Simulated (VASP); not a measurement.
## Zn: elastic constants with LDA

Zn:

```
CELL_PARAMETERS angstrom
2.59682 0.00000 0.00000
-1.29841 2.24891 0.00000
0.00000 0.00000 4.59748
ATOMIC_POSITIONS crystal
Zn 0.33333 0.66667 0.25000
Zn 0.66667 0.33333 0.75000
```

| Property | Result |
| --- | --- |
| Program | VASP 6.6.1 |
| Task | elastic constants |
| Functional | LDA |
| Potentials or basis | VASP PAW LDA potentials, release 64 (Zn) |
| Cutoff | 600 eV |
| k mesh | 20 × 20 × 10 |
| Occupations | fermi-dirac, width 0.05 eV |
| Spin | no spin polarisation |
| Dipole correction | no |
| Ions in elastic constants | relaxed |
| Further INCAR settings | ALGO = Normal; EDIFF = 1e-08; NBANDS = 19; IBRION = 6; POTIM = 0.015; NSW = 1; ISIF = 3 |

| Property | Result |
| --- | --- |
| Voigt bulk modulus | 109 GPa |
| Highest phonon frequency at Γ | 179 cm⁻¹ |

Phonon frequencies in cm⁻¹ (negative: imaginary):
```
              q point      frequencies
(0.000, 0.000, 0.000)  0 0 0 88 88 179
```

Elastic tensor in Voigt notation (GPa, in the Cartesian axes of the cell as first typed):
```
226  61  72   0   0   0
 61 226  72   0   0   0
 72  72 119   0   0   0
  0   0   0  55   0   0
  0   0   0   0  55   0
  0   0   0   0   0  83
```

Clamped-ion elastic tensor (GPa):
```
226  60  72   0   0   0
 60 226  72   0   0   0
 72  72 119   0   0   0
  0   0   0  55   0   0
  0   0   0   0  55   0
  0   0   0   0   0  83
```

On the elastic constants: the cell is under a pressure of 0.66 GPa, the mean of the first three numbers on OUTCAR's first "in kB" line. With IBRION = 6, VASP's tables follow a convention in which the nine constants of the upper-left block (C11, C12, …, C33) lack the cell's pressure, while stability, moduli and sound speeds follow from the slopes of stress against strain, which include it. So 0.66 GPa was added to those nine, and the others, such as C44, are unchanged. That makes C11 226 GPa in place of 225, and the Voigt bulk modulus 109 GPa in place of 108.

It took 20 min on 4 MPI ranks on Oxide Virtual Turin-like Processor, on a shared host, peak memory 1 GiB a rank.
